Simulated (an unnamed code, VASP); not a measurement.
# Al: VASP beside the unnamed code

```
Al
1.0
    -3.98273    3.98273    0.00000
    -3.98273    0.00000    3.98273
     0.00000    3.98273    3.98273
Al
8
Direct
  0.99163 0.00837 0.99163
  0.50000 0.00000 0.00000
  0.00000 0.50000 0.00000
  0.00000 0.00000 0.50000
  0.50000 0.50000 0.00000
  0.50000 0.00000 0.50000
  0.00000 0.50000 0.50000
  0.50000 0.50000 0.50000
```

Alike in both runs: task single point; functional PBE; dispersion D3(BJ); k mesh 14 × 14 × 14; occupations gaussian, width 0.15 eV; no spin polarisation.

```csv
,VASP,unnamed code
version,VASP 6.6.1,unnamed code
potentials or method,"VASP PAW PBE potentials, release 64 (Al)","scalar-relativistic, plane waves, PAW"
plane-wave cutoff (eV),520,420
valence electrons in the cell,24,24
```

|  | VASP | unnamed code | unnamed code less VASP |
| --- | --- | --- | --- |
| gap on the k mesh at the Fermi level (eV) | none | none | - |
| pressure (GPa) | 0.0 | 0.0 | +0.04 |
| rms of the force components (eV/Å) | 0.094 | 0.094 | 0.0000 |

Atom by atom the forces differ by 0.000 eV/Å (rms over components). A gap of «none» marks a metal or a gap that the smearing closes.

How long it took:

|  | VASP | unnamed code |
| --- | --- | --- |
| wall time | not given | 13 s |
| run on | 1 core | 1 thread |
| processor | Intel Xeon 6975P-C (Granite Rapids) | AMD EPYC 9R45 (Zen 5) |
| launch command | `mpirun -np 1 vasp_std > vasp.out` | `dft run input.yaml --threads 1 --pin off --max-ram 2560MiB --backend cpu --events-out ev --progress --plain --runs-dir out` |

Each run was timed once on a host shared with other jobs, which can slow it. A time includes anything else that the run computed. The unnamed code was a development build. These times show the scale of the cost.
